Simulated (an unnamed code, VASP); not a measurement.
One calculation of Al2Cu, two programs

INCAR

```
SYSTEM = Al2Cu
ALGO = Normal
EDIFF = 1E-6
ENCUT = 520
ISIF = 2
ISMEAR = 0
LASPH = .TRUE.
LCHARG = .FALSE.
LREAL = .FALSE.
LWAVE = .FALSE.
NBANDS = 16
NELM = 80
PREC = Accurate
SIGMA = 0.15
```

KPOINTS

```
k-points
0
G
  10 10 14
  0 0 0
```

The input POSCAR:

```
Al2Cu
1.0
    3.7593000000      0.0000000000      0.0000000000
    0.0000000000      3.7593000000      0.0000000000
    0.0000000000      0.0000000000      2.8966000000
Al Cu
2 1
Direct
    0.5000000000      0.0000000000      0.5000000000
    0.0000000000      0.5000000000      0.5000000000
    0.0000000000      0.0000000000      0.0000000000
```

Input for the unnamed code:

```yaml
crystal:
  lattice:
    - [3.7593, 0.0, 0.0]
    - [0.0, 3.7593, 0.0]
    - [0.0, 0.0, 2.8966]
  atoms:
    - { symbol: Al, position: [0.5, 0.0, 0.5] }
    - { symbol: Al, position: [0.0, 0.5, 0.5] }
    - { symbol: Cu, position: [0.0, 0.0, 0.0] }
basis:
  ecutwfc: 520.0
kpoints:
  mp_grid: { grid: [10, 10, 14] }
hamiltonian:
  xc: lda
  pseudopotentials: { kind: paw, paw: { folder: soft_1 } }
scf:
  occupations: { method: gaussian, width: 0.15 }
output:
  forces: true
  stress: true
  eigenvalues: true
```

Alike in both runs: task single point; functional LDA; k mesh 10 × 10 × 14; occupations gaussian, width 0.15 eV; no spin polarisation.

|  | VASP | unnamed code |
| --- | --- | --- |
| version | VASP 6.6.1 | unnamed code |
| potentials or method | VASP PAW LDA potentials, release 64 (Al, Cu), cutoff 520 eV | scalar-relativistic, plane waves, PAW |
| valence electrons in the cell | 17 | 25 |

The unnamed code gave:

| Property | Result |
| --- | --- |
| gap on the k mesh at the Fermi level (eV) | none |
| pressure (GPa) | 17.1 |
| traceless stress, the component that is largest in VASP (GPa) | -8.84 |

Task: What did VASP give for the same quantities?

Result: gap on the k mesh at the Fermi level (eV): none; pressure (GPa): 17.3; traceless stress, the component that is largest in VASP (GPa): -8.85.

LDA's correlation is that of Perdew and Zunger in VASP and of Perdew and Wang (1992) in the unnamed code. A gap of «none» marks a metal or a gap that the smearing closes. VASP's potentials hold 17 valence electrons a cell and the unnamed code's 25, so a difference there can come from the potentials and not from the codes.

Run times:

|  | unnamed code | VASP |
| --- | --- | --- |
| wall time | 9.4 s | not given |
| run on | 2 threads | 1 core |
| processor | Arm Neoverse N1 | AMD EPYC 9R45 (Zen 5) |
| launch command | `dft run input.yaml --threads 2 --pin off --max-ram 4096MiB --backend cpu --events-out ev --progress --plain --runs-dir out` | `mpirun -np 1 vasp_std > vasp.out` |

Each time is that of a single run on a host shared with other jobs, which can slow it. A run may also have computed things that aren't shown. The unnamed code was a development build. These times show the scale of the cost.
